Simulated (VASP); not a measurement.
K3Li, 4 atoms in the cell. It takes space group Fm-3m (No. 225, cubic). Conventional cell: a = 9.693 Å, b = 9.693 Å, c = 9.693 Å, α = 90.00°, β = 90.00°, γ = 90.00°. K (site symmetry -43m) has 10 K at 4.20 to 4.85 Å and 4 Li at 4.20 Å within 5.5 Å. Within 5.5 Å of K (site symmetry m-3m) lie 8 K at 4.20 Å and 6 Li at 4.85 Å. Li (site symmetry m-3m) has 14 K at 4.20 to 4.85 Å within 5.5 Å. 

* Program: VASP 6.6.1
* Task: single point
* Functional: PBEsol
* Potentials or basis: VASP PAW PBE potentials, release 64 (K_sv, Li_sv)
* Cutoff: 750 eV
* k mesh: 5 × 5 × 5
* Occupations: gaussian, width 0.05 eV
* Spin: no spin polarisation
* Dipole correction: no
* Further INCAR settings: ALGO = Normal; EDIFF = 1e-06; NBANDS = 23

Potentials or basis: VASP PAW PBE potentials, release 64 (K_sv, Li_sv).

Command:

```console
$ cat potpaw_PBE.64/K_sv/POTCAR potpaw_PBE.64/Li_sv/POTCAR > POTCAR
$ mpirun -np 1 vasp_std > vasp.out
```

Hardware: 1 thread of Intel(R) Xeon(R) Processor (Emerald Rapids) (shared host).

Problem. How long does it take, and how much memory?

Solution. Run time: 110 s on 1 thread of Intel(R) Xeon(R) Processor (Emerald Rapids) (shared host), peak memory 0.58 GiB. Counts: scf iterations 12, k points 10.
